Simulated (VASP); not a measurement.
# HfB2 (P6/mmm) in VASP: further runs

HfB2 is run at these levels: PBEsol, revPBE; tasks: single point.

All numbers are computed with VASP 6.6.1; they aren't measurements. Logs are shortened: lines on timing, memory, paths and dates and some standing lists are left out, and cuts for length are marked.

### Step 1. The cell of the first run

Symmetry: P6/mmm, No. 191, hexagonal system. Conventional cell: a = 3.140 Å, b = 3.140 Å, c = 3.480 Å, α = 90.00°, β = 90.00°, γ = 120.00°. Hf (site symmetry 6/mmm) has 12 B at 2.51 Å and 6 Hf at 3.14 Å within 3.3 Å. B (site symmetry -6m2) has 3 B at 1.81 Å within 2.4 Å.

### Step 2. Single point, PBEsol

File INCAR:

```
SYSTEM = HfB2
ALGO     = Normal         ! electronic algorithm
EDIFF    = 1E-6           ! SCF threshold, eV
ENCUT    = 500            ! plane-wave cutoff, eV
GGA      = PS             ! functional
GGA_COMPAT= .FALSE.      
ISIF     = 2              ! what is computed and relaxed
ISMEAR   = -1             ! smearing method
LASPH    = .TRUE.         ! aspherical terms in the spheres
LCHARG   = .FALSE.        ! write CHGCAR
LREAL    = .FALSE.        ! projectors in reciprocal space
LWAVE    = .FALSE.        ! write WAVECAR
NBANDS   = 15             ! bands
NELM     = 120            ! most SCF steps
PREC     = Accurate       ! precision mode
SIGMA    = 0.15           ! smearing width, eV
```

File KPOINTS:

```
k-points
0
G
  11 11 9
  0 0 0
```

File POSCAR:

```
HfB2
1.0
    3.1400000000      0.0000000000      0.0000000000
   -1.5700000000      2.7193200000      0.0000000000
    0.0000000000      0.0000000000      3.4800000000
Hf B
1 2
Direct
    0.0000000000      0.0000000000      0.0000000000
    0.3333333333      0.6666666667      0.5000000000
    0.6666666667      0.3333333333      0.5000000000
```

Potentials or basis: VASP PAW PBE potentials, release 64 (Hf_pv, B).

Run with:

```
cat potpaw_PBE.64/Hf_pv/POTCAR potpaw_PBE.64/B/POTCAR > POTCAR
mpirun -np 1 vasp_std > vasp.out
```

OUTCAR:

```text
SYSTEM = HfB2
   EDIFF = 1E-6
   ENCUT = 500
   GGA = PS
   ISIF = 2
   ISMEAR = -1
   LASPH = .TRUE.
   LREAL = .FALSE.
   NELM = 120
   PREC = Accurate

 ion  position               nearest neighbor table
   1  0.000  0.000  0.000-   2 2.51   3 2.51   2 2.51   3 2.51   3 2.51   3 2.51   2 2.51   2 2.51
                             3 2.51   3 2.51   2 2.51   2 2.51
   2  0.333  0.667  0.500-   3 1.81   3 1.81   3 1.81   1 2.51   1 2.51   1 2.51   1 2.51   1 2.51
                             1 2.51
   3  0.667  0.333  0.500-   2 1.81   2 1.81   2 1.81   1 2.51   1 2.51   1 2.51   1 2.51   1 2.51
                             1 2.51

  LATTYP: Found a hexagonal cell.
 ALAT       =     3.1400000000
 C/A-ratio  =     1.1082802548

  Lattice vectors:

 A1 = (   3.1400000000,   0.0000000000,   0.0000000000)
 A2 = (  -1.5700000000,   2.7193200000,   0.0000000000)
 A3 = (   0.0000000000,   0.0000000000,   3.4800000000)

Analysis of symmetry for initial positions (statically):
=====================================================================
 Subroutine PRICEL returns:
 Original cell was already a primitive cell.

 Routine SETGRP: Setting up the symmetry group for a
 hexagonal supercell.

 Subroutine GETGRP returns: Found 24 space group operations
 (whereof 24 operations were pure point group operations)
 out of a pool of 24 trial point group operations.

The static configuration has the point symmetry D_6h.

Analysis of symmetry for dynamics (positions and initial velocities):
=====================================================================
 Subroutine PRICEL returns:
 Original cell was already a primitive cell.

 Routine SETGRP: Setting up the symmetry group for a
 hexagonal supercell.

 Subroutine GETGRP returns: Found 24 space group operations
 (whereof 24 operations were pure point group operations)
 out of a pool of 24 trial point group operations.

The dynamic configuration has the point symmetry D_6h.

 Subroutine INISYM returns: Found 24 space group operations
 (whereof 24 operations are pure point group operations),
 and found     1 'primitive' translations

----------------------------------------------------------------------------------------

                                     Primitive cell

  volume of cell :      29.7146

  direct lattice vectors                    reciprocal lattice vectors
     3.140000000  0.000000000  0.000000000     0.318471338  0.183869497  0.000000000
    -1.570000000  2.719320000  0.000000000     0.000000000  0.367738994  0.000000000
     0.000000000  0.000000000  3.480000000     0.000000000  0.000000000  0.287356322

  length of vectors
     3.140000000  3.140000201  3.480000000     0.367739017  0.367738994  0.287356322

  position of ions in fractional coordinates (direct lattice)
     0.000000000  0.000000000  0.000000000
     0.333333333  0.666666667  0.500000000
     0.666666667  0.333333333  0.500000000

  ion indices of the primitive-cell ions
   primitive index   ion index
                 1           1
                 2           2
                 3           3

----------------------------------------------------------------------------------------

 KPOINTS: k-points

Automatic generation of k-mesh.
 Grid dimensions read from file:
 generate k-points for:   11   11    9

 Generating k-lattice:

  Cartesian coordinates                     Fractional coordinates (reciprocal lattice)
     0.028951940  0.016715409  0.000000000     0.090909091  0.000000000  0.000000000
     0.000000000  0.033430818  0.000000000     0.000000000  0.090909091  0.000000000
     0.000000000  0.000000000  0.031928480     0.000000000  0.000000000  0.111111111

  Length of vectors
     0.033430820  0.033430818  0.031928480

  Shift w.r.t. Gamma in fractional coordinates (k-lattice)
     0.000000000  0.000000000  0.000000000

 Subroutine IBZKPT returns following result:
 ===========================================

 Found     80 irreducible k-points:

 Following reciprocal coordinates:
            Coordinates               Weight
  0.000000  0.000000  0.000000      1.000000
  0.090909  0.000000  0.000000      6.000000
  0.181818  0.000000  0.000000      6.000000
  0.272727  0.000000  0.000000      6.000000
  0.363636  0.000000  0.000000      6.000000
  0.454545  0.000000  0.000000      6.000000
[... 16 lines left out ...]
  0.090909  0.090909  0.111111     12.000000
  0.181818  0.090909  0.111111     24.000000
 [... further k-points ...]
   k-points           NKPTS =     80   k-points in BZ     NKDIM =     80   number of bands    NBANDS=     15
   number of dos      NEDOS =    301   number of ions     NIONS =      3
   total plane-waves  NPLWV =  16128
   dimension x,y,z NGX =    24 NGY =   24 NGZ =   28
   dimension x,y,z NGXF=    48 NGYF=   48 NGZF=   56
   ions per type =               1   2
   NGX,Y,Z   is equivalent  to a cutoff of  12.71, 12.71, 13.38 a.u.
   NGXF,Y,Z  is equivalent  to a cutoff of  25.41, 25.41, 26.75 a.u.
 SYSTEM =  HfB2
   PREC   = accura    normal or accurate (medium, high low for compatibility)
   ISTART =      0    job   : 0-new  1-cont  2-samecut
   ICHARG =      2    charge: 1-file 2-atom 10-const
   ISPIN  =      1    spin polarized calculation?
   LNONCOLLINEAR =      F non collinear calculations
   LSORBIT =      F    spin-orbit coupling
   LASPH  =      T    aspherical Exc in radial PAW
   ENCUT  =  500.0 eV  36.75 Ry    6.06 a.u.   5.72  5.72  6.34*2*pi/ulx,y,z
   NELM   =    120;   NELMIN=  2; NELMDL= -5     # of ELM steps
   EDIFF  = 0.1E-05   stopping-criterion for ELM
   LREAL  =      F    real-space projection
   EDIFFG = 0.1E-04   stopping-criterion for IOM
   NSW    =      0    number of steps for IOM
   IBRION =     -1    ionic relax: 0-MD 1-quasi-New 2-CG
   NFREE  =      0    steps in history (QN), initial steepest desc. (CG)
   ISIF   =      2    stress and relaxation
   ISYM   =      2    0-nonsym 1-usesym 2-fastsym
   POTIM  = 0.5000    time-step for ionic-motion
   TEBEG  =    0.0;   TEEND  =   0.0 temperature during run
   PSTRESS=    0.0 pullay stress
   NELECT =      16.0000    total number of electrons
   NUPDOWN=      -1.0000    fix difference up-down
   EMIN   =  10.00;   EMAX   =-10.00  energy-range for DOS
   EFERMI =   0.00;   METHOD = LEGACY
   ISMEAR =    -1;   SIGMA  =   0.15  broadening in eV -4-tet -1-fermi 0-gaus
   EFERMI_NEDOS =   21; number of points for ismear=-14 and -15
   IALGO  =     38    algorithm
   IMIX   =      4    mixing-type and parameters
     AMIX     =   0.40;   BMIX     =  1.00
     AMIX_MAG =   1.60;   BMIX_MAG =  1.00
  volume/ion in A,a.u.               =       9.90        66.84
  Fermi-wavevector in a.u.,A,eV,Ry     =   1.331860  2.516850 24.134692  1.773850
  Thomas-Fermi vector in A             =   2.460838
   LORBIT       =      0    0 simple, 1 ext, 2 COOP (PROOUT), +10 PAW based schemes
   GGA     = PS    functional components
   LHFCALC =     F    Hartree Fock is set to
   AEXX    =    0.0000 exact exchange contribution
   IVDW    =     0    specifies the selected vdW correction
   LEPSILON=     F    determine dielectric tensor
   LRPA    =     F    only Hartree local field effects (RPA)
 non-spin polarized calculation
  energy-cutoff  :      500.00
  volume of cell :       29.71
 maximum number of plane-waves:       769
 NGX is ok and might be reduce to    24

 number of electron      15.9999998 magnetization

 Free energy of the ion-electron system (eV)
  ---------------------------------------------------
  ext. energy  EPLUGINS =         0.00000000
  ---------------------------------------------------
  free energy    TOTEN  =       -27.86900163 eV

  energy without entropy =      -27.85165784  energy(sigma->0) =      -27.86032974

 E-fermi :   7.5136     XC(G=0): -12.6815

 val. band max:        7.3634935737   @ k =   0.1818   0.1818   0.1111
 cond. band min:       7.5224938638   @ k =   0.2727   0.1818   0.0000
 fundamental gap:      0.1590002901
 Fermi energy:         7.5135606663

 k-point     1 :       0.0000    0.0000    0.0000
  band No.  band energies     occupation
      1     -23.0283      2.00000
      2     -22.5218      2.00000
      3     -22.5218      2.00000
      4      -6.1721      2.00000
      5       4.5085      2.00000
      6       4.6646      2.00000
      7       4.6646      2.00000
      8       4.8026      2.00000
      9      11.5423      0.00000
     10      11.5423      0.00000
     11      12.2142      0.00000
     12      12.2142      0.00000
     13      12.5502      0.00000
     14      12.5502      0.00000
     15      12.6135      0.00000

 k-point     2 :       0.0909    0.0000    0.0000
  band No.  band energies     occupation
      1     -23.0177      2.00000
      2     -22.5869      2.00000
      3     -22.5362      2.00000
      4      -5.9932      2.00000
      5       4.1672      2.00000
      6       4.6458      2.00000
      7       4.6557      2.00000
      8       4.6874      2.00000
      9      10.9859      0.00000
     10      11.4181      0.00000
     11      11.4791      0.00000
     12      11.7632      0.00000
     13      13.1245      0.00000
     14      13.5009      0.00000
     15      13.8051      0.00000
[... 365 lines left out ...]
      3     -22.5639      2.00000
      4      -5.4677      2.00000
      5       3.4000      2.00000
      6       3.4944      2.00000
      7       4.4784      2.00000
      8       5.9510      1.99994
      9       9.2058      0.00003
     10      10.5677      0.00000
     11      11.8175      0.00000
     12      12.6579      0.00000
     13      13.7853      0.00000
     14      13.8009      0.00000
     15      14.5804      0.00000

 k-point    24 :       0.1818    0.0909    0.1111
  band No.  band energies     occupation
      1     -22.9969      2.00000
      2     -22.8796      2.00000
      3     -22.6177      2.00000
      4      -4.8382      2.00000
      5       2.2884      2.00000
      6       3.4387      2.00000
      7       4.0721      2.00000
      8       6.0978      1.99984
      9       8.5071      0.00265
     10      10.9595      0.00000
     11      11.6539      0.00000
     12      12.5349      0.00000
     13      13.9474      0.00000
     14      14.5389      0.00000
     15      16.1376      0.00000

 [... further k-points ...]

------------------------ aborting loop because EDIFF is reached ----------------------------------------

  FORCE on cell =-STRESS in cart. coord.  units (eV):
  Direction    XX          YY          ZZ          XY          YZ          ZX
  --------------------------------------------------------------------------------------
  -------------------------------------------------------------------------------------
  Total       -0.7512431     -0.7512432     -0.9640346      0.0000000     -0.0000000     -0.0000000
  in kB      -40.5062330    -40.5062399    -51.9797273      0.0000000     -0.0000000     -0.0000000
  external PRESSURE =     -44.3307334 kB  Pullay stress =       0.0000000 kB

 VOLUME and BASIS-vectors are now :
 -----------------------------------------------------------------------------
  energy-cutoff  :      500.00
  volume of cell :       29.71
      direct lattice vectors                 reciprocal lattice vectors
     3.140000000  0.000000000  0.000000000     0.318471338  0.183869497  0.000000000
    -1.570000000  2.719320000  0.000000000     0.000000000  0.367738994  0.000000000
     0.000000000  0.000000000  3.480000000     0.000000000  0.000000000  0.287356322

 POSITION                                       TOTAL-FORCE (eV/Angst)
 -----------------------------------------------------------------------------------
      0.00000      0.00000      0.00000        -0.000000      0.000000      0.000000
     -0.00000      1.81288      1.74000         0.000000      0.000000      0.000000
      1.57000      0.90644      1.74000         0.000000     -0.000000      0.000000
 -----------------------------------------------------------------------------------
    total drift:                               -0.000000      0.000000      0.000000

  FREE ENERGIE OF THE ION-ELECTRON SYSTEM (eV)
  ---------------------------------------------------
  free  energy   TOTEN  =       -27.8690016314 eV

  energy  without entropy=      -27.8516578445  energy(sigma->0) =      -27.86032974
```

It took 25 s on 1 thread of Intel Xeon 8481C, shared host; peak memory 0.16 GiB.

Results:

* Free energy: -27.8690 eV
* Pressure: -4.4 GPa
* Band gap on the k mesh: zero (bands 8 and 9 overlap by 1.29 eV)

Stress tensor (GPa, compression positive):
```
-4.05  0.00  0.00
 0.00 -4.05  0.00
 0.00  0.00 -5.20
```

Levels at points of the mesh, in eV from the Fermi level:
```
           k point  band 5  band 6  band 7  band 8  band 9  band 10  band 11  band 12
(0.00, 0.00, 0.00)   -3.01   -2.85   -2.85   -2.71    4.03     4.03     4.70     4.70
```

Caveat: the cell stands under tension; the PAW data sets were made with another functional, which shifts forces and pressure a little; spin-orbit coupling is left out, which moves the levels of the heavy elements.

[end of part 1 of 2]

The gap in the log of VASP goes by the Fermi energy; the results here count the filled bands.